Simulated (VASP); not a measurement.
A run of VASP 6.6.1 is set up as follows.

Contents of INCAR:

```
ALGO = Normal
DIPOL = 0.5 0.5 0.267
EDIFF = 1E-6
ENCUT = 400
GGA = PE
GGA_COMPAT = F
IDIPOL = 3
ISIF = 2
ISMEAR = 0
IVDW = 12
LASPH = T
LCHARG = F
LDIPOL = T
LREAL = F
LWAVE = F
NBANDS = 18
NELM = 120
NELMDL = -8
PREC = Accurate
SIGMA = 0.05
```

KPOINTS

```
k-points
0
Gamma
  6 6 1
```

Contents of POSCAR:

```
CdTeH2
1.0
    4.6795477151      0.0000000000      0.0000000000
   -2.3397738575      4.0526071995      0.0000000000
    0.0000000000      0.0000000000     18.5299487853
Cd Te H
1 1 2
Direct
    0.3333333333      0.6666666667      0.2444663414
    0.6666666667      0.3333333333      0.2158667596
   -0.0566918995      0.0566918995      0.3032900334
    0.0566918995     -0.0566918995      0.3032900334
```

Potentials or basis: VASP PAW PBE potentials, release 64 (Cd, Te, H).

Launch:

```sh
$ cat potpaw_PBE.64/Cd/POTCAR potpaw_PBE.64/Te/POTCAR potpaw_PBE.64/H/POTCAR > POTCAR
$ mpirun -np 1 vasp_std > vasp.out
```

(1) What does it give for the largest force?

(2) What does it give for the dispersion energy per atom?

(3) What does it give for the band gap on the k mesh?

Results:

(1) 2.841 eV/Å.

(2) -0.122 eV.

(3) 1.69 eV, direct.

Caveat: spin-orbit coupling is left out, which moves the levels of the heavy elements.

Timing: the PBE+D3(BJ) single point behind this (4 atoms in its input) took 58 s of wall time on one MPI rank of AMD EPYC 9R45 (Zen 5). The host was shared with other jobs, which can slow a run.
